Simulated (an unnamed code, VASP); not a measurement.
# One calculation of Ca, two programs

The input INCAR:

```
SYSTEM = Ca
  PREC = Accurate
  ENCUT = 520
  EDIFF = 1E-6
  ISMEAR = 0
  SIGMA = 0.15
  LREAL = .False.
  LASPH = .True.
  NELM = 80
  ALGO = Fast
  ISIF = 2
  LWAVE = .False.
  LCHARG = .False.
  NBANDS = 11
```

File KPOINTS:

```
regular mesh
0
Gamma
  16 16 16
  0 0 0
```

File POSCAR:

```
Ca
1.0
    0.0000000000      2.7491243758      2.8865805946
    2.7491243758      0.0000000000      2.8865805946
    2.7491243758      2.7491243758      0.0000000000
Ca
1
Direct
    0.0000000000      0.0000000000      0.0000000000
```

Input for the unnamed code:

```yaml
crystal:
  lattice:
    - [0.0, 2.7491243758, 2.8865805946]
    - [2.7491243758, 0.0, 2.8865805946]
    - [2.7491243758, 2.7491243758, 0.0]
  atoms:
    - { symbol: Ca, position: [0.0, 0.0, 0.0] }
basis:
  ecutwfc: 420
kpoints:
  mp_grid: { grid: [16, 16, 16] }
hamiltonian:
  xc: lda
scf:
  occupations: { method: gaussian, width: 0.15 }
output:
  forces: true
  stress: true
  eigenvalues: true
```

Alike in both runs: task single point; functional LDA; k mesh 16 × 16 × 16; occupations gaussian, width 0.15 eV; no spin polarisation.

|  | VASP | unnamed code |
| --- | --- | --- |
| version | VASP 6.6.1 | unnamed code |
| potentials or method | VASP PAW LDA potentials, release 64 (Ca_sv) | scalar-relativistic, plane waves, PAW |
| plane-wave cutoff (eV) | 520 | 420 |
| valence electrons in the cell | 10 | 10 |

```csv
,VASP,unnamed code,unnamed code less VASP
gap on the k mesh at the Fermi level (eV),none,none,-
pressure (GPa),-2.1,-2.1,-0.01
"traceless stress, the component that is largest in VASP (GPa)",-0.29,-0.29,-0.001
```

LDA's correlation is that of Perdew and Zunger in VASP and of Perdew and Wang (1992) in the unnamed code. A gap of «none» marks a metal or a gap that the smearing closes.

Time and hardware:

|  | unnamed code | VASP |
| --- | --- | --- |
| wall time | 7 s | not given |
| run on | 1 thread | 1 core |
| processor | not recorded | AMD EPYC 7R43 (Zen 3) |
| launch command | `dft run input.yaml --threads 1 --pin off --max-ram 1228MiB --backend cpu --events-out ev --progress --plain --runs-dir out` | `mpirun -np 1 vasp_std > vasp.out` |

Each run was timed once on a shared host, so it is rough. A time includes anything else that the run computed. The unnamed code was a development build.
